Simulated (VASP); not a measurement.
Set up this calculation in VASP 6.6.1, as the native input.

```yaml
Task: relaxation of cell and atoms
Functional: PBE
Dispersion: D3(BJ)
Potentials_or_basis: VASP PAW PBE potentials, release 64 (Hg)
Cutoff: 600 eV
k_mesh: 4 × 4 × 4
Occupations: fermi-dirac, width 0.02 eV
Spin: no spin polarisation
Dipole_correction: no
Further_INCAR_settings: ALGO = Normal; EDIFF = 1e-06; IBRION = 2; EDIFFG = -0.005; NSW = 80; ISIF = 3
```

The structure of Hg lies in POSCAR:

```
Hg
1.0
    6.1361581600      0.0000000000      0.0000000000
    0.0000000000      6.1361581600      0.0000000000
    0.0000000000      0.0000000000      6.1361581600
Hg
8
Direct
    0.0000000000      0.0000000000      0.0000000000
    0.5000000000      0.2500000000      0.0000000000
    0.5000000000      0.7500000000      0.0000000000
    0.0000000000      0.5000000000      0.2500000000
    0.2500000000      0.0000000000      0.5000000000
    0.7500000000      0.0000000000      0.5000000000
    0.5000000000      0.5000000000      0.5000000000
    0.0000000000      0.5000000000      0.7500000000
```

These files were run (other wordings do the same):

INCAR

```
SYSTEM = Hg
PREC = Accurate
ENCUT = 600
EDIFF = 1E-6
ISMEAR = -1
SIGMA = 0.02
LREAL = .FALSE.
LASPH = .TRUE.
NELM = 100
ALGO = Normal
ISIF = 3
LWAVE = .FALSE.
LCHARG = .FALSE.
GGA = PE
IVDW = 12
IBRION = 2
NSW = 80
EDIFFG = -0.005
```

KPOINTS

```
Automatic mesh
0
G
  4 4 4
  0 0 0
```

Potentials or basis: VASP PAW PBE potentials, release 64 (Hg).

Launch:

```sh
$ cat potpaw_PBE.64/Hg/POTCAR > POTCAR
$ mpirun -np 1 vasp_std > vasp.out
```

Results of the run:

```json
{
  "Relaxed volume": "25.96 Å³/atom",
  "Relaxed cell": "a = 5.922 Å, b = 5.922 Å, c = 5.922 Å, α = 90.00°, β = 90.00°, γ = 90.00°",
  "Space group after relaxing (to 0.1 Å)": "Pm-3n (No. 223)",
  "Energy gained by relaxing": "9.5 meV/atom",
  "Ionic steps": "6",
  "Pressure after relaxing": "0.0 GPa",
  "Band gap on the k mesh": "zero (bands 48 and 49 overlap by 0.55 eV)",
  "Dispersion energy per atom": "-0.403 eV"
}
```

Caveat: spin-orbit coupling is left out, which moves the levels of the heavy elements.

Run time: 11 min on 1 thread of Intel(R) Xeon(R) Platinum 8259CL CPU @ 2.50GHz (Skylake/Cascade Lake), on a shared host, peak memory 0.43 GiB.
